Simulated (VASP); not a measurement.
# SiNi (Pm-3m) in VASP: a series of runs

The runs below take SiNi through single point, relaxation of cell and atoms, with PBE.

Program: VASP 6.6.1. These are calculated values, not measurements. Logs are shortened: lines on timing, memory, paths and dates and some standing lists are left out, and cuts for length are marked.

## 1. The cell of the first run

Symmetry: Pm-3m, No. 221, cubic system. Conventional cell: a = 2.838 Å, b = 2.838 Å, c = 2.838 Å, α = 90.00°, β = 90.00°, γ = 90.00°. Within 3.2 Å of Si (site symmetry m-3m) lie 8 Ni at 2.46 Å and 6 Si at 2.84 Å. Within 3.2 Å of Ni (site symmetry m-3m) lie 8 Si at 2.46 Å and 6 Ni at 2.84 Å.

## 2. Single point, PBE

File INCAR:

```
SYSTEM = SiNi
ALGO = Normal
EDIFF = 1E-6
ENCUT = 520
GGA = PE
ISIF = 2
ISMEAR = 0
LASPH = .TRUE.
LCHARG = .FALSE.
LREAL = .FALSE.
LWAVE = .FALSE.
NBANDS = 38
NELM = 80
PREC = Accurate
SIGMA = 0.1
```

File KPOINTS:

```
k-points
0
G
  8 8 8
  0 0 0
```

File POSCAR:

```
SiNi
1.0
   -2.8382812732      2.8382812732      2.8382812732
    2.8382812732     -2.8382812732      2.8382812732
    2.8382812732      2.8382812732     -2.8382812732
Si Ni
4 4
Direct
    0.5000000000      0.5000000000      0.5000000000
    0.0000000000      0.0000000000      0.5000000000
    0.0000000000      0.5000000000      0.0000000000
    0.5000000000      0.0000000000      0.0000000000
    0.0000000000      0.5000000000      0.5000000000
    0.5000000000      0.0000000000      0.5000000000
    0.5000000000      0.5000000000      0.0000000000
    0.0000000000      0.0000000000      0.0000000000
```

Potentials or basis: VASP PAW PBE potentials, release 64 (Si, Ni).

On the command line:

```bash
$ cat potpaw_PBE.64/Si/POTCAR potpaw_PBE.64/Ni/POTCAR > POTCAR
$ mpirun -np 1 vasp_std > vasp.out
```

OUTCAR:

```text
SYSTEM = SiNi
   EDIFF = 1E-6
   ENCUT = 520
   GGA = PE
   ISIF = 2
   ISMEAR = 0
   LASPH = .TRUE.
   LREAL = .FALSE.
   NELM = 80
   PREC = Accurate

 ion  position               nearest neighbor table
   1  0.500  0.500  0.500-   5 2.46   6 2.46   7 2.46   8 2.46   7 2.46   6 2.46   5 2.46   8 2.46
                             4 2.84   4 2.84   2 2.84   3 2.84   2 2.84   3 2.84
   2  0.000  0.000  0.500-   5 2.46   6 2.46   7 2.46   8 2.46   8 2.46   5 2.46   6 2.46   7 2.46
                             4 2.84   3 2.84   1 2.84   4 2.84   1 2.84   3 2.84
   3  0.000  0.500  0.000-   5 2.46   6 2.46   7 2.46   8 2.46   5 2.46   8 2.46   7 2.46   6 2.46
                             4 2.84   2 2.84   1 2.84   1 2.84   4 2.84   2 2.84
   4  0.500  0.000  0.000-   5 2.46   6 2.46   7 2.46   8 2.46   6 2.46   7 2.46   8 2.46   5 2.46
                             3 2.84   1 2.84   1 2.84   2 2.84   3 2.84   2 2.84
   5  0.000  0.500  0.500-   1 2.46   2 2.46   3 2.46   4 2.46   3 2.46   2 2.46   1 2.46   4 2.46
                             7 2.84   8 2.84   8 2.84   7 2.84   6 2.84   6 2.84
   6  0.500  0.000  0.500-   1 2.46   2 2.46   3 2.46   4 2.46   4 2.46   1 2.46   2 2.46   3 2.46
                             7 2.84   7 2.84   8 2.84   8 2.84   5 2.84   5 2.84
   7  0.500  0.500  0.000-   1 2.46   2 2.46   3 2.46   4 2.46   1 2.46   4 2.46   3 2.46   2 2.46
                             6 2.84   6 2.84   8 2.84   5 2.84   8 2.84   5 2.84
   8  0.000  0.000  0.000-   1 2.46   2 2.46   3 2.46   4 2.46   2 2.46   3 2.46   4 2.46   1 2.46
                             6 2.84   5 2.84   7 2.84   6 2.84   7 2.84   5 2.84

  LATTYP: Found a body centered cubic cell.
 ALAT       =     5.6765625464

  Lattice vectors:

 A1 = (  -2.8382812732,   2.8382812732,   2.8382812732)
 A2 = (   2.8382812732,  -2.8382812732,   2.8382812732)
 A3 = (   2.8382812732,   2.8382812732,  -2.8382812732)

Analysis of symmetry for initial positions (statically):
=====================================================================
 Subroutine PRICEL returns following result:

  LATTYP: Found a simple cubic cell.
 ALAT       =     2.8382812732

  Lattice vectors:

 A1 = (   0.0000000000,   2.8382812732,   0.0000000000)
 A2 = (   2.8382812732,   0.0000000000,   0.0000000000)
 A3 = (   0.0000000000,   0.0000000000,  -2.8382812732)

   4 primitive cells build up your supercell.

 Routine SETGRP: Setting up the symmetry group for a
 body centered cubic supercell.

 Subroutine GETGRP returns: Found 48 space group operations
[... 5 lines left out ...]
Analysis of symmetry for dynamics (positions and initial velocities):
=====================================================================
 Subroutine PRICEL returns following result:

  LATTYP: Found a simple cubic cell.
 ALAT       =     2.8382812732

  Lattice vectors:

 A1 = (   0.0000000000,   2.8382812732,   0.0000000000)
 A2 = (   2.8382812732,   0.0000000000,   0.0000000000)
 A3 = (   0.0000000000,   0.0000000000,  -2.8382812732)

   4 primitive cells build up your supercell.

 Routine SETGRP: Setting up the symmetry group for a
 body centered cubic supercell.

 Subroutine GETGRP returns: Found 48 space group operations
[... 5 lines left out ...]
 Subroutine INISYM returns: Found 48 space group operations
 (whereof 48 operations are pure point group operations),
 and found     4 'primitive' translations

----------------------------------------------------------------------------------------

                                     Primitive cell

  volume of cell :      22.8647

  direct lattice vectors                    reciprocal lattice vectors
     0.000000000  2.838281273  0.000000000     0.000000000  0.352325899  0.000000000
     2.838281273  0.000000000  0.000000000     0.352325899  0.000000000  0.000000000
     0.000000000  0.000000000 -2.838281273     0.000000000  0.000000000 -0.352325899

  length of vectors
     2.838281273  2.838281273  2.838281273     0.352325899  0.352325899  0.352325899

  position of ions in fractional coordinates (direct lattice)
     0.500000000  0.500000000  0.500000000
     0.000000000  0.000000000  0.000000000

  ion indices of the primitive-cell ions
   primitive index   ion index
                 1           1
                 2           5

----------------------------------------------------------------------------------------

 KPOINTS: k-points

Automatic generation of k-mesh.
 Grid dimensions read from file:
 generate k-points for:    8    8    8

 Generating k-lattice:

  Cartesian coordinates                     Fractional coordinates (reciprocal lattice)
     0.000000000  0.022020369  0.022020369     0.125000000  0.000000000  0.000000000
     0.022020369  0.000000000  0.022020369     0.000000000  0.125000000  0.000000000
     0.022020369  0.022020369  0.000000000     0.000000000  0.000000000  0.125000000

  Length of vectors
     0.031141504  0.031141504  0.031141504

  Shift w.r.t. Gamma in fractional coordinates (k-lattice)
     0.000000000  0.000000000  0.000000000

 Subroutine IBZKPT returns following result:
 ===========================================

 Found     29 irreducible k-points:

 Following reciprocal coordinates:
            Coordinates               Weight
  0.000000  0.000000  0.000000      1.000000
  0.125000  0.000000  0.000000     12.000000
  0.250000  0.000000  0.000000     12.000000
  0.375000  0.000000  0.000000     12.000000
  0.500000  0.000000  0.000000      6.000000
  0.125000  0.125000  0.000000     24.000000
[... 16 lines left out ...]
 -0.250000  0.250000  0.250000      6.000000
 -0.375000  0.375000  0.250000     24.000000
 [... further k-points ...]
   k-points           NKPTS =     29   k-points in BZ     NKDIM =     29   number of bands    NBANDS=     38
   number of dos      NEDOS =    301   number of ions     NIONS =      8
   total plane-waves  NPLWV =  64000
   dimension x,y,z NGX =    40 NGY =   40 NGZ =   40
   dimension x,y,z NGXF=    80 NGYF=   80 NGZF=   80
   ions per type =               4   4
   NGX,Y,Z   is equivalent  to a cutoff of  13.53, 13.53, 13.53 a.u.
   NGXF,Y,Z  is equivalent  to a cutoff of  27.05, 27.05, 27.05 a.u.
 SYSTEM =  SiNi
   PREC   = accura    normal or accurate (medium, high low for compatibility)
   ISTART =      0    job   : 0-new  1-cont  2-samecut
   ICHARG =      2    charge: 1-file 2-atom 10-const
   ISPIN  =      1    spin polarized calculation?
   LNONCOLLINEAR =      F non collinear calculations
   LSORBIT =      F    spin-orbit coupling
   LASPH  =      T    aspherical Exc in radial PAW
   ENCUT  =  520.0 eV  38.22 Ry    6.18 a.u.   9.14  9.14  9.14*2*pi/ulx,y,z
   NELM   =     80;   NELMIN=  2; NELMDL= -5     # of ELM steps
   EDIFF  = 0.1E-05   stopping-criterion for ELM
   LREAL  =      F    real-space projection
   EDIFFG = 0.1E-04   stopping-criterion for IOM
   NSW    =      0    number of steps for IOM
   IBRION =     -1    ionic relax: 0-MD 1-quasi-New 2-CG
   NFREE  =      0    steps in history (QN), initial steepest desc. (CG)
   ISIF   =      2    stress and relaxation
   ISYM   =      2    0-nonsym 1-usesym 2-fastsym
   POTIM  = 0.5000    time-step for ionic-motion
   TEBEG  =    0.0;   TEEND  =   0.0 temperature during run
   PSTRESS=    0.0 pullay stress
   NELECT =      56.0000    total number of electrons
   NUPDOWN=      -1.0000    fix difference up-down
   EMIN   =  10.00;   EMAX   =-10.00  energy-range for DOS
   EFERMI =   0.00;   METHOD = LEGACY
   ISMEAR =     0;   SIGMA  =   0.10  broadening in eV -4-tet -1-fermi 0-gaus
   EFERMI_NEDOS =   21; number of points for ismear=-14 and -15
   IALGO  =     38    algorithm
   IMIX   =      4    mixing-type and parameters
     AMIX     =   0.40;   BMIX     =  1.00
     AMIX_MAG =   1.60;   BMIX_MAG =  1.00
  volume/ion in A,a.u.               =      11.43        77.15
  Fermi-wavevector in a.u.,A,eV,Ry     =   1.390151  2.627005 26.293540  1.932521
  Thomas-Fermi vector in A             =   2.514114
   LORBIT       =      0    0 simple, 1 ext, 2 COOP (PROOUT), +10 PAW based schemes
   GGA     = PE    functional components
   LHFCALC =     F    Hartree Fock is set to
   AEXX    =    0.0000 exact exchange contribution
   IVDW    =     0    specifies the selected vdW correction
   LEPSILON=     F    determine dielectric tensor
   LRPA    =     F    only Hartree local field effects (RPA)
 non-spin polarized calculation
 Gauss-broadening in eV      SIGMA  =   0.10
  energy-cutoff  :      520.00
  volume of cell :       91.46
 maximum number of plane-waves:      2491
 NGX is ok and might be reduce to    40
   NGX = 19   NGY = 19   NGZ = 19

 number of electron      55.9999989 magnetization

 Free energy of the ion-electron system (eV)
  ---------------------------------------------------
  ext. energy  EPLUGINS =         0.00000000
  ---------------------------------------------------
  free energy    TOTEN  =       -45.83432140 eV

  energy without entropy =      -45.81905319  energy(sigma->0) =      -45.82668729

 E-fermi :  11.9016     XC(G=0): -12.5807

 val. band max:       11.8857119355   @ k =  -0.2500   0.2500   0.1250
 cond. band min:      11.9173633378   @ k =  -0.1250   0.1250   0.1250
 fundamental gap:      0.0316514023
 Fermi energy:        11.9015742328

 k-point     1 :       0.0000    0.0000    0.0000
  band No.  band energies     occupation
      1      -2.1821      2.00000
      2       3.6180      2.00000
      3       3.6180      2.00000
      4       3.6180      2.00000
      5       6.5297      2.00000
      6       6.5297      2.00000
[... 30 lines left out ...]
     37      18.6548      0.00000
     38      18.6548      0.00000

 k-point     2 :       0.1250    0.0000    0.0000
  band No.  band energies     occupation
      1      -2.0391      2.00000
      2       3.2864      2.00000
      3       3.5263      2.00000
      4       3.5263      2.00000
      5       6.1421      2.00000
      6       6.1421      2.00000
[... 30 lines left out ...]
     37      18.7572      0.00000
     38      18.7573      0.00000
[... 859 lines left out ...]
     37      15.9357      0.00000
     38      18.5629      0.00000

 k-point    24 :      -0.3750    0.3750    0.2500
  band No.  band energies     occupation
      1      -0.3742      2.00000
      2       1.5564      2.00000
      3       2.0218      2.00000
      4       3.7940      2.00000
      5       4.2159      2.00000
      6       4.7674      2.00000
[... 30 lines left out ...]
     37      17.0138      0.00000
     38      17.3586      0.00000

 [... further k-points ...]
[... 5 lines left out ...]
  --------------------------------------------------------------------------------------
  -------------------------------------------------------------------------------------
  Total        0.0468968      0.0468968      0.0468968      0.0000000     -0.0000000      0.0000000
  in kB        0.8215370      0.8215370      0.8215370      0.0000000     -0.0000000      0.0000000
  external PRESSURE =       0.8215370 kB  Pullay stress =       0.0000000 kB

 VOLUME and BASIS-vectors are now :
 -----------------------------------------------------------------------------
  energy-cutoff  :      520.00
  volume of cell :       91.46
      direct lattice vectors                 reciprocal lattice vectors
    -2.838281273  2.838281273  2.838281273     0.000000000  0.176162949  0.176162949
     2.838281273 -2.838281273  2.838281273     0.176162949  0.000000000  0.176162949
     2.838281273  2.838281273 -2.838281273     0.176162949  0.176162949  0.000000000

 POSITION                                       TOTAL-FORCE (eV/Angst)
 -----------------------------------------------------------------------------------
      1.41914      1.41914      1.41914         0.000000     -0.000000     -0.000000
      1.41914      1.41914     -1.41914         0.000000     -0.000000      0.000000
      1.41914     -1.41914      1.41914        -0.000000      0.000000      0.000000
     -1.41914      1.41914      1.41914         0.000000      0.000000     -0.000000
      2.83828      0.00000      0.00000         0.000000      0.000000      0.000000
      0.00000      2.83828      0.00000        -0.000000      0.000000      0.000000
      0.00000      0.00000      2.83828        -0.000000      0.000000      0.000000
      0.00000      0.00000      0.00000         0.000000     -0.000000     -0.000000
 -----------------------------------------------------------------------------------
    total drift:                               -0.000000     -0.000000      0.000000

  FREE ENERGIE OF THE ION-ELECTRON SYSTEM (eV)
  ---------------------------------------------------
  free  energy   TOTEN  =       -45.8343213977 eV

  energy  without entropy=      -45.8190531883  energy(sigma->0) =      -45.82668729
```

Run time: 77 s. Hardware: 1 thread of Intel Xeon 6975P-C (Granite Rapids), shared host; peak memory 0.27 GiB.

Results:

```yaml
Free_energy: -45.8343 eV
Pressure: 0.1 GPa
Band_gap_on_the_k_mesh: zero (band 28 reaches 12.76 eV, above the bottom of band 29 at 11.25 eV)
```

Spin polarisation is off, so any magnetic state and its effect on volume and gap are missing.

(Continued in part 2 of 2.)
